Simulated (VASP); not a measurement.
# InGaSe (P-6m2) in VASP: relaxation of cell and atoms with PBE

Aim: the relaxation of cell and atoms of InGaSe with PBE.

Everything below comes from runs of VASP 6.6.1. Logs are shortened: lines on timing, memory, paths and dates and some standing lists are left out, and cuts for length are marked.

## Step 1: The cell of the first run

The structure is hexagonal, space group P-6m2 (No. 187). Conventional cell: a = 4.687 Å, b = 4.687 Å, c = 4.205 Å, α = 90.00°, β = 90.00°, γ = 120.00°. Within 4.5 Å of In (site symmetry -6m2) lie 6 Se at 3.43 Å and 6 Ga at 3.43 Å and 2 In at 4.21 Å. Within 3.6 Å of Ga (site symmetry -6m2) lie 3 Se at 2.71 Å and 6 In at 3.43 Å. Within 3.6 Å of Se (site symmetry -6m2) lie 3 Ga at 2.71 Å and 6 In at 3.43 Å.

## Step 2: Relaxation of cell and atoms, PBE

Input file INCAR:

```
PREC = Accurate ; ENCUT = 500
EDIFF = 1E-7 ; ISMEAR = 0
SIGMA = 0.1 ; LREAL = False
LASPH = True ; NELM = 120
ALGO = Normal ; ISIF = 3
LWAVE = False ; LCHARG = False
GGA = PE ; IBRION = 2
NSW = 100 ; EDIFFG = -0.01
GGA_COMPAT = False ; NELMIN = 4
```

Input file KPOINTS:

```
regular mesh
0
Gamma
  12 12 12
```

Input file POSCAR:

```
InGaSe
1.0
    4.6867824641      0.0000000000      0.0000000000
   -2.3433912321      4.0588726760      0.0000000000
    0.0000000000      0.0000000000      4.2054594947
In Ga Se
1 1 1
Direct
    0.6666666667      0.3333333333      0.0000000000
    0.0000000000      0.0000000000      0.5000000000
    0.3333333333      0.6666666667      0.5000000000
```

Potentials or basis: VASP PAW PBE potentials, release 64 (In_d, Ga_d, Se).

Run with:

```bash
> cat potpaw_PBE.64/In_d/POTCAR potpaw_PBE.64/Ga_d/POTCAR potpaw_PBE.64/Se/POTCAR > POTCAR
> mpirun -np 1 vasp_std > vasp.out
```

OUTCAR:

```text
PREC = Accurate
   ENCUT = 500
   EDIFF = 1E-7
   ISMEAR = 0
   LREAL = False
   LASPH = True
   NELM = 120
   ISIF = 3
   GGA = PE
   IBRION = 2
   NSW = 100
   EDIFFG = -0.01
   NELMIN = 4

 ion  position               nearest neighbor table
   1  0.667  0.333  0.000-   2 3.43   2 3.43   2 3.43   2 3.43   2 3.43   2 3.43
   2  0.000  0.000  0.500-   3 2.71   3 2.71   3 2.71   1 3.43   1 3.43   1 3.43   1 3.43   1 3.43
                             1 3.43
   3  0.333  0.667  0.500-   2 2.71   2 2.71   2 2.71

  LATTYP: Found a hexagonal cell.
 ALAT       =     4.6867824641
 C/A-ratio  =     0.8973020461

  Lattice vectors:

 A1 = (   4.6867824641,   0.0000000000,   0.0000000000)
 A2 = (  -2.3433912321,   4.0588726760,   0.0000000000)
 A3 = (   0.0000000000,   0.0000000000,   4.2054594947)

Analysis of symmetry for initial positions (statically):
=====================================================================
 Subroutine PRICEL returns:
 Original cell was already a primitive cell.

 Routine SETGRP: Setting up the symmetry group for a
 hexagonal supercell.

 Subroutine GETGRP returns: Found 12 space group operations
 (whereof 12 operations were pure point group operations)
 out of a pool of 24 trial point group operations.

The static configuration has the point symmetry D_3h.

Analysis of symmetry for dynamics (positions and initial velocities):
=====================================================================
 Subroutine PRICEL returns:
 Original cell was already a primitive cell.

 Routine SETGRP: Setting up the symmetry group for a
 hexagonal supercell.

 Subroutine GETGRP returns: Found 12 space group operations
 (whereof 12 operations were pure point group operations)
 out of a pool of 24 trial point group operations.

The dynamic configuration has the point symmetry D_3h.

 Subroutine INISYM returns: Found 12 space group operations
 (whereof 12 operations are pure point group operations),
 and found     1 'primitive' translations

----------------------------------------------------------------------------------------

                                     Primitive cell

  volume of cell :      80.0007

  direct lattice vectors                    reciprocal lattice vectors
     4.686782464  0.000000000  0.000000000     0.213365994  0.123186914  0.000000000
    -2.343391232  4.058872676  0.000000000     0.000000000  0.246373828  0.000000000
     0.000000000  0.000000000  4.205459495     0.000000000  0.000000000  0.237786145

  length of vectors
[... 95 lines left out ...]
   NELECT =      32.0000    total number of electrons
   NUPDOWN=      -1.0000    fix difference up-down
   EMIN   =  10.00;   EMAX   =-10.00  energy-range for DOS
   EFERMI =   0.00;   METHOD = LEGACY
   ISMEAR =     0;   SIGMA  =   0.10  broadening in eV -4-tet -1-fermi 0-gaus
   EFERMI_NEDOS =   21; number of points for ismear=-14 and -15
   IALGO  =     38    algorithm
   IMIX   =      4    mixing-type and parameters
     AMIX     =   0.40;   BMIX     =  1.00
     AMIX_MAG =   1.60;   BMIX_MAG =  1.00
  volume/ion in A,a.u.               =      26.67       179.96
  Fermi-wavevector in a.u.,A,eV,Ry     =   1.206221  2.279427 19.796061  1.454969
  Thomas-Fermi vector in A             =   2.341895
   LORBIT       =      0    0 simple, 1 ext, 2 COOP (PROOUT), +10 PAW based schemes
   GGA     = PE    functional components
   LHFCALC =     F    Hartree Fock is set to
   AEXX    =    0.0000 exact exchange contribution
   IVDW    =     0    specifies the selected vdW correction
   LEPSILON=     F    determine dielectric tensor
   LRPA    =     F    only Hartree local field effects (RPA)
 conjugate gradient relaxation of ions
 non-spin polarized calculation
 Gauss-broadening in eV      SIGMA  =   0.10
  energy-cutoff  :      500.00
  volume of cell :       80.00
 maximum number of plane-waves:      2085
 NGX is ok and might be reduce to    36
   NGX = 17   NGY = 17   NGZ = 15

--------------------------------------- Ionic step        1  -------------------------------------------

 number of electron      32.0000015 magnetization

 Free energy of the ion-electron system (eV)
  ---------------------------------------------------
  ext. energy  EPLUGINS =         0.00000000
  ---------------------------------------------------
  free energy    TOTEN  =        -9.24237372 eV

  energy without entropy =       -9.23756739  energy(sigma->0) =       -9.23997056

------------------------ aborting loop because EDIFF is reached ----------------------------------------

  FORCE on cell =-STRESS in cart. coord.  units (eV):
  Direction    XX          YY          ZZ          XY          YZ          ZX
  --------------------------------------------------------------------------------------
  -------------------------------------------------------------------------------------
  Total        0.1166270      0.1166270     -0.0563860     -0.0000000     -0.0000000      0.0000000
  in kB        2.3356944      2.3356944     -1.1292443     -0.0000000     -0.0000000      0.0000000
  external PRESSURE =       1.1807148 kB  Pullay stress =       0.0000000 kB
[... 135 lines left out ...]
--------------------------------------- Ionic step        5  -------------------------------------------

 number of electron      32.0000011 magnetization

 Free energy of the ion-electron system (eV)
  ---------------------------------------------------
  ext. energy  EPLUGINS =         0.00000000
  ---------------------------------------------------
  free energy    TOTEN  =        -9.24312226 eV

  energy without entropy =       -9.23817804  energy(sigma->0) =       -9.24065015

 E-fermi :   4.5014     XC(G=0):  -9.5043

 val. band max:        4.5013611273   @ k =   0.3333   0.0833   0.5000
 cond. band min:       4.5191695794   @ k =   0.3333   0.1667   0.3333
 fundamental gap:      0.0178084521
 Fermi energy:         4.5014117400

 k-point     1 :       0.0000    0.0000    0.0000
  band No.  band energies     occupation
      1     -10.4682      2.00000
      2     -10.3997      2.00000
      3     -10.3997      2.00000
      4     -10.3925      2.00000
      5     -10.3925      2.00000
      6      -9.9418      2.00000
[... 541 lines left out ...]
     19       7.5487      0.00000
     20       8.7638      0.00000

 [... further k-points ...]

------------------------ aborting loop because EDIFF is reached ----------------------------------------

  FORCE on cell =-STRESS in cart. coord.  units (eV):
  Direction    XX          YY          ZZ          XY          YZ          ZX
  --------------------------------------------------------------------------------------
  -------------------------------------------------------------------------------------
  Total       -0.0004469     -0.0004469     -0.0257906      0.0000000     -0.0000000     -0.0000000
  in kB       -0.0089590     -0.0089590     -0.5170405      0.0000000     -0.0000000     -0.0000000
  external PRESSURE =      -0.1783195 kB  Pullay stress =       0.0000000 kB
[... 18 lines left out ...]
  FREE ENERGIE OF THE ION-ELECTRON SYSTEM (eV)
  ---------------------------------------------------
  free  energy   TOTEN  =        -9.2431222613 eV

  energy  without entropy=       -9.2381780353  energy(sigma->0) =       -9.24065015

 reached required accuracy - stopping structural energy minimisation
```

OSZICAR:

```text
N       E                     dE             d eps       ncg     rms          rms(c)
DAV:   1     0.228861503559E+03    0.22886E+03   -0.15413E+04  5328   0.212E+03
DAV:   2     0.155669127652E+02   -0.21329E+03   -0.20736E+03  5444   0.430E+02
DAV:   3    -0.843062044288E+01   -0.23998E+02   -0.22868E+02  6612   0.139E+02
[... 43 lines left out ...]
DAV:   4    -0.924312729178E+01    0.15925E-03   -0.44672E-04  5976   0.234E-01    0.303E-02
DAV:   5    -0.924312183011E+01    0.54617E-05   -0.62104E-05  7008   0.784E-02    0.180E-02
DAV:   6    -0.924312229820E+01   -0.46808E-06   -0.77456E-06  6572   0.289E-02    0.754E-03
DAV:   7    -0.924312232053E+01   -0.22334E-07   -0.11210E-06  6076   0.128E-02    0.344E-03
DAV:   8    -0.924312226127E+01    0.59259E-07   -0.21521E-07  4332   0.526E-03
   5 F= -.92431223E+01 E0= -.92406501E+01  d E =-.368584E-03
```

CONTCAR:

```text
InGaSe
   1.00000000000000
     4.7035515097601248   -0.0000000000002062   -0.0000000000000000
    -2.3517757549304203    4.0733950955398281   -0.0000000000000000
     0.0000000000000000    0.0000000000000000    4.1712404081713856
  In              Ga              Se
     1     1     1
Direct
     0.6666666667000030    0.3333333332999970    0.0000000000000000
     0.0000000000000000    0.0000000000000000    0.5000000000000000
     0.3333333332999970    0.6666666667000030    0.5000000000000000

  0.00000000E+00  0.00000000E+00  0.00000000E+00
  0.00000000E+00  0.00000000E+00  0.00000000E+00
  0.00000000E+00  0.00000000E+00  0.00000000E+00
```

Run time: 6.9 min. Hardware: 1 thread of Oxide Virtual Turin-like, shared host; peak memory 0.35 GiB.

What came out:

* Free energy: -9.2431 eV
* Relaxed volume: 26.64 Å³/atom
* Relaxed cell: a = 4.704 Å, b = 4.704 Å, c = 4.171 Å, α = 90.00°, β = 90.00°, γ = 120.00°
* Space group after relaxing (to 0.1 Å): P-6m2 (No. 187)
* Energy gained by relaxing: 0.2 meV/atom
* Ionic steps: 5
* Pressure after relaxing: 0.0 GPa
* Band gap on the k mesh: zero (bands 16 and 17 overlap by 0.87 eV)

The path:
```tsv
step	energy change (eV)	largest force (eV/Å)	pressure (GPa)	volume (Å³)
1	0.0000	0.0000	0.12	80.00
2	-0.0003	0.0000	-0.01	80.23
3	-0.0004	0.0000	-0.08	80.36
4	-0.0005	0.0000	-0.07	80.25
5	-0.0007	0.0000	-0.02	79.92
```

Final structure:
```cif
data_structure
_symmetry_space_group_name_H-M 'P 1'
_symmetry_Int_Tables_number 1
_cell_length_a 4.7036
_cell_length_b 4.7036
_cell_length_c 4.1712
_cell_angle_alpha 90.000
_cell_angle_beta 90.000
_cell_angle_gamma 120.000
_cell_volume 79.92
loop_
_atom_site_label
_atom_site_type_symbol
_atom_site_fract_x
_atom_site_fract_y
_atom_site_fract_z
_atom_site_occupancy
In1 In 0.66667 0.33333 0.00000 1
Ga1 Ga 0.00000 0.00000 0.50000 1
Se1 Se 0.33333 0.66667 0.50000 1
```

Caveat: spin-orbit coupling is left out, which moves the levels of the heavy elements.
